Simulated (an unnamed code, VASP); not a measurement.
**Nb3Sn: VASP beside the unnamed code**

```xyz
8
Lattice="5.3191 0.0000 0.0000 0.0000 5.3191 0.0000 0.0000 0.0000 5.3191" Properties=species:S:1:pos:R:3 pbc="T T T"
Nb    1.3298    0.0000    2.6596
Nb    2.6596    3.9894    0.0000
Nb    3.9894    0.0000    2.6596
Nb    2.6596    1.3298    0.0000
Nb    0.0000    2.6596    3.9894
Nb    0.0000    2.6596    1.3298
Sn    0.0000    0.0000    0.0000
Sn    2.6596    2.6596    2.6596
```

Alike in both runs: task single point; functional PBE; k mesh 8 × 8 × 8; occupations gaussian, width 0.1 eV; no spin polarisation.

```csv
,VASP,unnamed code
version,VASP 6.6.1,unnamed code
potentials or method,"VASP PAW PBE potentials, release 64 (Nb_sv, Sn_d)","scalar-relativistic, plane waves, PAW"
plane-wave cutoff (eV),590,420
valence electrons in the cell,106,106
```

|  | VASP | unnamed code | unnamed code less VASP |
| --- | --- | --- | --- |
| gap on the k mesh at the Fermi level (eV) | none | none | - |
| pressure (GPa) | -0.2 | 0.0 | +0.21 |

A gap of «none» marks a metal or a gap that the smearing closes.

How long it took:

|  | VASP | unnamed code |
| --- | --- | --- |
| wall time | not given | 27 s |
| run on | 4 cores (one MPI rank each) | 2 threads |
| processor | Intel Xeon 6975P-C (Granite Rapids) | AMD EPYC 9R45 (Zen 5) |
| launch command | `mpirun -np 4 vasp_std > vasp.out` | `dft run input.yaml --threads 2 --pin off --max-ram 5120MiB --backend cpu --events-out ev --progress --plain --runs-dir out` |

Each time is that of a single run on a shared host, so it is rough. A run may also have computed things that aren't shown. The unnamed code was a development build.
